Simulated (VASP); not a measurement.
# FeCuSeO (P4/nmm) in VASP: single point with r2SCAN

Aim: the single point of FeCuSeO with r2SCAN.

Program: VASP 6.6.1. These are calculated values, not measurements. Logs are shortened: lines on timing, memory, paths and dates and some standing lists are left out, and cuts for length are marked.

## Step 1: The cell of the first run

The structure is tetragonal, space group P4/nmm (No. 129). Conventional cell: a = 3.988 Å, b = 3.988 Å, c = 9.021 Å, α = 90.00°, β = 90.00°, γ = 90.00°. Within 3.2 Å of Cu (site symmetry -4m2) lie 4 Se at 2.44 Å and 4 Cu at 2.82 Å. Within 3.2 Å of Se (site symmetry 4mm) lie 4 Cu at 2.44 Å. Fe (site symmetry -4m2) has 4 O at 2.10 Å and 4 Fe at 2.82 Å within 2.9 Å. Within 2.8 Å of O (site symmetry 4mm) lie 4 Fe at 2.10 Å.

## Step 2: Single point, r2SCAN

The input, POSCAR:

```
FeCuSeO
1.0
    3.9879940000      0.0000000000      0.0000000000
    0.0000000000      3.9879940000      0.0000000000
    0.0000000000      0.0000000000      9.0206980000
Cu Se Fe O
2 2 2 2
Direct
    0.7500000000      0.2500000000      0.5000000000
    0.2500000000      0.7500000000      0.5000000000
    0.2500000000      0.2500000000      0.3442000000
    0.7500000000      0.7500000000      0.6558000000
    0.2500000000      0.7500000000      0.0000000000
    0.7500000000      0.2500000000      0.0000000000
    0.2500000000      0.2500000000      0.9256000000
    0.7500000000      0.7500000000      0.0744000000
```

The input, INCAR.step1:

```
SYSTEM = FeCuSeO
PREC = Accurate ; ENCUT = 660
ISMEAR = 0 ; SIGMA = 0.1315
LREAL = .FALSE. ; LASPH = .TRUE.
NELM = 120 ; NBANDS = 41
GGA = PE ; ALGO = Normal
EDIFF = 1E-5 ; LWAVE = .TRUE.
LCHARG = .FALSE. ; GGA_COMPAT = .FALSE.
```

The input, INCAR.step2:

```
SYSTEM = FeCuSeO
PREC = Accurate ; ENCUT = 660
EDIFF = 1E-6 ; ISMEAR = 0
SIGMA = 0.1315 ; LREAL = .FALSE.
LASPH = .TRUE. ; NELM = 120
ALGO = Normal ; ISIF = 2
LWAVE = .FALSE. ; LCHARG = .TRUE.
METAGGA = R2SCAN ; LMIXTAU = .TRUE.
LELF = .TRUE. ; LVHAR = .TRUE.
NBANDS = 41 ; ISTART = 1
GGA_COMPAT = .FALSE.
```

The input, KPOINTS:

```
Automatic mesh
0
G
  9 9 4
  0 0 0
```

Potentials or basis: VASP PAW PBE potentials, release 64 (Cu, Se, Fe, O).

The run is started by

```
$ cat potpaw_PBE.64/Cu/POTCAR potpaw_PBE.64/Se/POTCAR potpaw_PBE.64/Fe/POTCAR potpaw_PBE.64/O/POTCAR > POTCAR
$ cp INCAR.step1 INCAR
$ mpirun -np 1 vasp_std > vasp.out
$ cp INCAR.step2 INCAR
$ mpirun -np 1 vasp_std > vasp.out
```

OUTCAR:

```text
SYSTEM = FeCuSeO
   PREC = Accurate
   ENCUT = 660
   EDIFF = 1E-6
   ISMEAR = 0
   LREAL = .FALSE.
   LASPH = .TRUE.
   NELM = 120
   ISIF = 2
   METAGGA = R2SCAN
   ISTART = 1

 ion  position               nearest neighbor table
   1  0.750  0.250  0.500-   3 2.44   4 2.44   4 2.44   3 2.44
   2  0.250  0.750  0.500-   3 2.44   4 2.44   3 2.44   4 2.44
   3  0.250  0.250  0.344-   1 2.44   2 2.44   2 2.44   1 2.44
   4  0.750  0.750  0.656-   1 2.44   2 2.44   1 2.44   2 2.44
   5  0.250  0.750  0.000-   7 2.10   8 2.10   7 2.10   8 2.10   6 2.82   6 2.82   6 2.82   6 2.82

   6  0.750  0.250  0.000-   7 2.10   8 2.10   8 2.10   7 2.10   5 2.82   5 2.82   5 2.82   5 2.82

   7  0.250  0.250  0.926-   5 2.10   6 2.10   5 2.10   6 2.10
   8  0.750  0.750  0.074-   5 2.10   6 2.10   6 2.10   5 2.10

  LATTYP: Found a simple tetragonal cell.
 ALAT       =     3.9879940000
 C/A-ratio  =     2.2619637843

  Lattice vectors:

 A1 = (   3.9879940000,   0.0000000000,   0.0000000000)
 A2 = (   0.0000000000,   3.9879940000,   0.0000000000)
 A3 = (   0.0000000000,   0.0000000000,   9.0206980000)

Analysis of symmetry for initial positions (statically):
=====================================================================
 Subroutine PRICEL returns:
 Original cell was already a primitive cell.

 Routine SETGRP: Setting up the symmetry group for a
 simple tetragonal supercell.

 Subroutine GETGRP returns: Found 16 space group operations
 (whereof  4 operations were pure point group operations)
 out of a pool of 16 trial point group operations.

The static configuration has the point symmetry C_2h.
 The point group associated with its full space group is D_4h.

Analysis of symmetry for dynamics (positions and initial velocities):
=====================================================================
 Subroutine PRICEL returns:
 Original cell was already a primitive cell.

 Routine SETGRP: Setting up the symmetry group for a
 simple tetragonal supercell.

 Subroutine GETGRP returns: Found 16 space group operations
 (whereof  4 operations were pure point group operations)
 out of a pool of 16 trial point group operations.

The dynamic configuration has the point symmetry C_2h.
 The point group associated with its full space group is D_4h.

 Subroutine INISYM returns: Found 16 space group operations
 (whereof  4 operations are pure point group operations),
 and found     1 'primitive' translations

----------------------------------------------------------------------------------------

                                     Primitive cell

[... 111 lines left out ...]
   TEBEG  =    0.0;   TEEND  =   0.0 temperature during run
   PSTRESS=    0.0 pullay stress
   NELECT =      62.0000    total number of electrons
   NUPDOWN=      -1.0000    fix difference up-down
   EMIN   =  10.00;   EMAX   =-10.00  energy-range for DOS
   EFERMI =   0.00;   METHOD = LEGACY
   ISMEAR =     0;   SIGMA  =   0.13  broadening in eV -4-tet -1-fermi 0-gaus
   EFERMI_NEDOS =   21; number of points for ismear=-14 and -15
   IALGO  =     38    algorithm
   IMIX   =      4    mixing-type and parameters
     AMIX     =   0.40;   BMIX     =  1.00
     AMIX_MAG =   1.60;   BMIX_MAG =  1.00
  volume/ion in A,a.u.               =      17.93       121.02
  Fermi-wavevector in a.u.,A,eV,Ry     =   1.237720  2.338951 20.843450  1.531950
  Thomas-Fermi vector in A             =   2.372275
   LORBIT       =      0    0 simple, 1 ext, 2 COOP (PROOUT), +10 PAW based schemes
   METAGGA = R2SCAN    functional components
   LHFCALC =     F    Hartree Fock is set to
   AEXX    =    0.0000 exact exchange contribution
   IVDW    =     0    specifies the selected vdW correction
   LEPSILON=     F    determine dielectric tensor
   LRPA    =     F    only Hartree local field effects (RPA)
 non-spin polarized calculation
 Gauss-broadening in eV      SIGMA  =   0.13
  energy-cutoff  :      660.00
  volume of cell :      143.47
 maximum number of plane-waves:      5554
 NGX is ok and might be reduce to    36
   NGX = 17   NGY = 17   NGZ = 37

 number of electron      61.9999992 magnetization

 Free energy of the ion-electron system (eV)
  ---------------------------------------------------
  ext. energy  EPLUGINS =         0.00000000
  ---------------------------------------------------
  free energy    TOTEN  =       -90.07175993 eV

  energy without entropy =      -89.94009489  energy(sigma->0) =      -90.00592741

 E-fermi :   2.3733     XC(G=0): -10.2479

 val. band max:        2.3678959789   @ k =   0.4444   0.1111   0.5000
 cond. band min:       2.3766726121   @ k =   0.3333   0.1111   0.0000
 fundamental gap:      0.0087766332
 Fermi energy:         2.3732737516

 k-point     1 :       0.0000    0.0000    0.0000
  band No.  band energies     occupation
      1     -17.5956      2.00000
      2     -17.1074      2.00000
      3     -11.5815      2.00000
      4     -10.7623      2.00000
      5      -2.6758      2.00000
      6      -2.6758      2.00000
[... 1045 lines left out ...]
     40       8.5469      0.00000
     41       8.8637      0.00000

 [... further k-points ...]

------------------------ aborting loop because EDIFF is reached ----------------------------------------

  FORCE on cell =-STRESS in cart. coord.  units (eV):
  Direction    XX          YY          ZZ          XY          YZ          ZX
  --------------------------------------------------------------------------------------
  -------------------------------------------------------------------------------------
  Total      -17.2569090    -17.2569090     -5.6943137     -0.0000000      0.0000000      0.0000000
  in kB     -192.7189650   -192.7189650    -63.5920511     -0.0000000      0.0000000      0.0000000
  external PRESSURE =    -149.6766604 kB  Pullay stress =       0.0000000 kB

 VOLUME and BASIS-vectors are now :
 -----------------------------------------------------------------------------
  energy-cutoff  :      660.00
  volume of cell :      143.47
      direct lattice vectors                 reciprocal lattice vectors
     3.987994000  0.000000000  0.000000000     0.250752634  0.000000000  0.000000000
     0.000000000  3.987994000  0.000000000     0.000000000  0.250752634  0.000000000
     0.000000000  0.000000000  9.020698000     0.000000000  0.000000000  0.110856167

 POSITION                                       TOTAL-FORCE (eV/Angst)
 -----------------------------------------------------------------------------------
      2.99100      0.99700      4.51035         0.000000     -0.000000      0.000000
      0.99700      2.99100      4.51035        -0.000000     -0.000000      0.000000
      0.99700      0.99700      3.10492        -0.000000      0.000000     -0.114844
      2.99100      2.99100      5.91577         0.000000     -0.000000      0.114844
      0.99700      2.99100      0.00000        -0.000000     -0.000000      0.000000
      2.99100      0.99700      0.00000        -0.000000      0.000000      0.000000
      0.99700      0.99700      8.34956         0.000000      0.000000      1.893007
      2.99100      2.99100      0.67114         0.000000     -0.000000     -1.893007
 -----------------------------------------------------------------------------------
    total drift:                                0.000000      0.000000      0.000000

  FREE ENERGIE OF THE ION-ELECTRON SYSTEM (eV)
  ---------------------------------------------------
  free  energy   TOTEN  =       -90.0717599336 eV

  energy  without entropy=      -89.9400948917  energy(sigma->0) =      -90.00592741
```

Run time: 20 min. Hardware: 1 thread of Intel Xeon 6975P-C (Granite Rapids), shared host; peak memory 0.59 GiB.

Results:

```yaml
Free_energy: -90.0718 eV
Pressure: -15.0 GPa
Largest_force: 1.893 eV/Å
Band_gap_on_the_k_mesh: zero (bands 31 and 32 overlap by 0.66 eV)
```

Forces in eV/Å, atoms in the order of the input:
```
Cu   0.000  0.000  0.000
Cu   0.000  0.000  0.000
Se   0.000  0.000 -0.115
Se   0.000  0.000  0.115
Fe   0.000  0.000  0.000
Fe   0.000  0.000  0.000
O    0.000  0.000  1.893
O    0.000  0.000 -1.893
```

Caveat: the stress differs along the axes, from -19 to -6 GPa; the PAW data sets were made with another functional, which shifts forces and pressure a little; the run has no spin polarisation; semilocal functionals often make such compounds metallic where correlation or magnetic order opens a gap, which also shifts bond lengths.
